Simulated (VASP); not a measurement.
A run of VASP 6.6.1 is set up as follows.

Contents of INCAR:

```
SYSTEM = KI
ALGO     = Normal         ! electronic algorithm
EDIFF    = 1E-6           ! SCF threshold, eV
ENCUT    = 500            ! plane-wave cutoff, eV
GGA      = PE             ! functional
GGA_COMPAT= .False.      
ISIF     = 2              ! what is computed and relaxed
ISMEAR   = 0              ! smearing method
IVDW     = 12             ! dispersion correction
LASPH    = .True.         ! aspherical terms in the spheres
LCHARG   = .True.         ! write CHGCAR
LELF     = .True.         ! ELF
LREAL    = .False.        ! projectors in reciprocal space
LVHAR    = .True.       
LWAVE    = .False.        ! write WAVECAR
NBANDS   = 15             ! bands
NELM     = 120            ! most SCF steps
PREC     = Accurate       ! precision mode
SIGMA    = 0.02           ! smearing width, eV
```

Contents of KPOINTS:

```
k-points
0
Gamma
  6 6 6
  0 0 0
```

Contents of POSCAR:

```
KI
1.0
    0.0000000000      3.4424000000      3.4424000000
    3.4424000000      0.0000000000      3.4424000000
    3.4424000000      3.4424000000      0.0000000000
K I
1 1
Direct
    0.0000000000      0.0000000000      0.0000000000
    0.5000000000      0.5000000000      0.5000000000
```

Potentials or basis: VASP PAW PBE potentials, release 64 (K_sv, I).

Launch:

```bash
$ cat potpaw_PBE.64/K_sv/POTCAR potpaw_PBE.64/I/POTCAR > POTCAR
$ mpirun -np 1 vasp_std > vasp.out
```

(1) What does it give for the dispersion energy per atom?

(2) Predict the band gap on the k mesh.

(3) Predict the pressure.

## Answers

(1) -0.247 eV.

(2) 4.15 eV.

(3) 0.8 GPa.

Caveat: spin-orbit coupling is left out, which moves the levels of the heavy elements.

The PBE+D3(BJ) single point behind this (2 atoms in its input) took 17 s (wall time) on one MPI rank of Intel Xeon (Emerald Rapids). The host was shared with other jobs, which can slow a run.
